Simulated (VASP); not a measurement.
Set up this calculation in VASP 6.6.1, as the native input.

* Task: relaxation of cell and atoms
* Functional: PBE
* Potentials or basis: VASP PAW PBE potentials, release 64 (Si, C)
* Cutoff: 600 eV
* k mesh: 4 × 4 × 4
* Occupations: gaussian, width 0.2 eV
* Spin: no spin polarisation
* Dipole correction: no
* Further INCAR settings: ALGO = Normal; EDIFF = 1e-07; IBRION = 2; EDIFFG = -0.08; NSW = 36; ISIF = 3

The structure of Si3C4 lies in POSCAR:

```
Si3C4
1.0
   -3.0455736300      3.0455736300      3.0455736300
    3.0455736300     -3.0455736300      3.0455736300
    3.0455736300      3.0455736300     -3.0455736300
Si C
3 4
Direct
    0.0000000000      0.5000000000      0.5000000000
    0.5000000000      0.0000000000      0.5000000000
    0.5000000000      0.5000000000      0.0000000000
    0.5000000000      0.5000000000      0.5000000000
    0.0000000000      0.0000000000      0.5000000000
    0.0000000000      0.5000000000      0.0000000000
    0.5000000000      0.0000000000      0.0000000000
```

The cell was generated, and may not be a known phase.

The input as run:

INCAR

```
SYSTEM = Si3C4
  PREC = Accurate
  ENCUT = 600
  EDIFF = 1E-7
  ISMEAR = 0
  SIGMA = 0.2
  LREAL = .False.
  LASPH = .True.
  NELM = 120
  ALGO = Normal
  ISIF = 3
  LWAVE = .False.
  LCHARG = .False.
  GGA = PE
  IBRION = 2
  NSW = 36
  EDIFFG = -0.08
  GGA_COMPAT = .False.
  NELMIN = 4
```

KPOINTS

```
regular mesh
0
Gamma
  4 4 4
  0 0 0
```

Potentials or basis: VASP PAW PBE potentials, release 64 (Si, C).

Command:

```sh
$ cat potpaw_PBE.64/Si/POTCAR potpaw_PBE.64/C/POTCAR > POTCAR
$ mpirun -np 1 vasp_std > vasp.out
```

Results of the run:

```yaml
Relaxed_volume: 9.50 Å³/atom
Relaxed_cell: a = 4.420 Å, b = 4.420 Å, c = 4.420 Å, α = 109.47°, β = 109.47°, γ = 109.47°
Space_group_after_relaxing_to_0.1_Å: Im-3m (No. 229)
Energy_gained_by_relaxing: 864.0 meV/atom
Ionic_steps: 4
Pressure_after_relaxing: 0.4 GPa
Band_gap_on_the_k_mesh: zero (bands 14 and 15 overlap by 3.25 eV)
```

Caveat: the k points lie up to 0.44 Å⁻¹ apart in the final cell, too coarse for converged energies and pressures of a metal; the volume moved by over 15 % at a fixed basis, so the end points are rough.

It took 2.2 min on 1 thread of Intel Xeon 8481C, with other jobs on the host, peak memory 0.26 GiB.
